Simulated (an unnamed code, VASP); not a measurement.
## Au in VASP and in the unnamed code

```
CELL_PARAMETERS angstrom
-1.59098 1.59098 1.52469
1.59098 -1.59098 1.52469
1.59098 1.59098 -1.52469
ATOMIC_POSITIONS crystal
Au 0.00000 0.00000 0.00000
```

Change from the starting cell: strain -0.040 along x and y, -0.080 along z, atoms carried along.

Alike in both runs: task single point; functional r2SCAN; k mesh 24 × 24 × 24; occupations gaussian, width 0.15 eV; no spin polarisation.

|  | VASP | unnamed code |
| --- | --- | --- |
| version | VASP 6.6.1 | unnamed code |
| potentials or method | VASP PAW PBE potentials, release 64 (Au) | scalar-relativistic, plane waves, PAW |
| plane-wave cutoff (eV) | 520 | 500 |
| valence electrons in the cell | 11 | 19 |

```tsv
	VASP	unnamed code	unnamed code less VASP
gap on the k mesh at the Fermi level (eV)	none	none	-
pressure (GPa)	29.8	29.1	-0.69
traceless stress, the component that is largest in VASP (GPa)	-0.20	-0.20	+0.006
```

VASP's potentials were made for PBE, not for r2SCAN. A gap of «none» marks a metal or a gap that the smearing closes. Both programs put the cell under a high pressure, so it lies far from rest at this level. The functional is the same, so the differences come from potentials, cutoffs and numerics. VASP's potentials hold 11 valence electrons a cell and the unnamed code's 19, so a difference there can come from the potentials and not from the codes.

Spin-orbit coupling is off throughout.

Run times:

|  | VASP | unnamed code |
| --- | --- | --- |
| wall time | not given | 12 s |
| run on | 1 core | 1 thread |
| processor | AMD EPYC 7R13 (Zen 3) | AMD EPYC 9R45 (Zen 5) |
| launch command | `mpirun -np 1 vasp_std > vasp.out` | `dft run input.yaml --threads 1 --pin off --max-ram 2560MiB --backend cpu --events-out ev --progress --plain --runs-dir out` |

Each run was timed once on a host shared with other jobs, which can slow it. A time includes anything else that the run computed. The unnamed code was a development build. These times show the scale of the cost.
